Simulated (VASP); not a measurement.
Input of a VASP 6.6.1 run:

File INCAR:

```
PREC = Accurate
ENCUT = 500
EDIFF = 1E-6
ISMEAR = 0
SIGMA = 0.2
LREAL = False
LASPH = True
NELM = 120
ALGO = Normal
ISIF = 2
LWAVE = False
LCHARG = False
GGA = PE
NBANDS = 33
GGA_COMPAT = False
```

File KPOINTS:

```
regular mesh
0
Gamma
  4 4 2
```

POSCAR

```
Ti2SnTe2
1.0
    3.4472290313     -3.4112467555      0.0000000000
    3.4472290313      3.4112467555      0.0000000000
    0.0000000000      0.0000000000      6.2423380791
Ti Sn Te
2 1 2
Direct
    0.0000000000      0.5000000000      0.2618276073
    0.5000000000      0.0000000000      0.7381723927
    0.0000000000      0.0000000000      0.0000000000
    0.0000000000      0.0000000000      0.5000000000
    0.5000000000      0.5000000000      0.5000000000
```

Potentials or basis: VASP PAW PBE potentials, release 64 (Ti_sv, Sn_d, Te).

Launch:

```sh
$ cat potpaw_PBE.64/Ti_sv/POTCAR potpaw_PBE.64/Sn_d/POTCAR potpaw_PBE.64/Te/POTCAR > POTCAR
$ mpirun -np 1 vasp_std > vasp.out
```

Q: What does it give for the pressure?

A: 0.4 GPa.

Q: What does it give for the band gap on the k mesh?

A: Zero (bands 25 and 26 overlap by 0.26 eV).

Q: Estimate the largest force.

A: 0.073 eV/Å.

Forces in eV/Å, atoms in the order of the input:
```
Ti   0.000  0.000 -0.073
Ti   0.000  0.000  0.073
Sn   0.000  0.000  0.000
Te   0.000  0.000  0.000
Te   0.000  0.000  0.000
```

Caveat: the k points lie up to 0.50 Å⁻¹ apart; spin-orbit coupling is left out, which moves the levels of the heavy elements.

The PBE single point behind this (5 atoms in its input) took 79 s on one MPI rank of Intel Xeon 8481C. The host was shared with other jobs, which can slow a run.
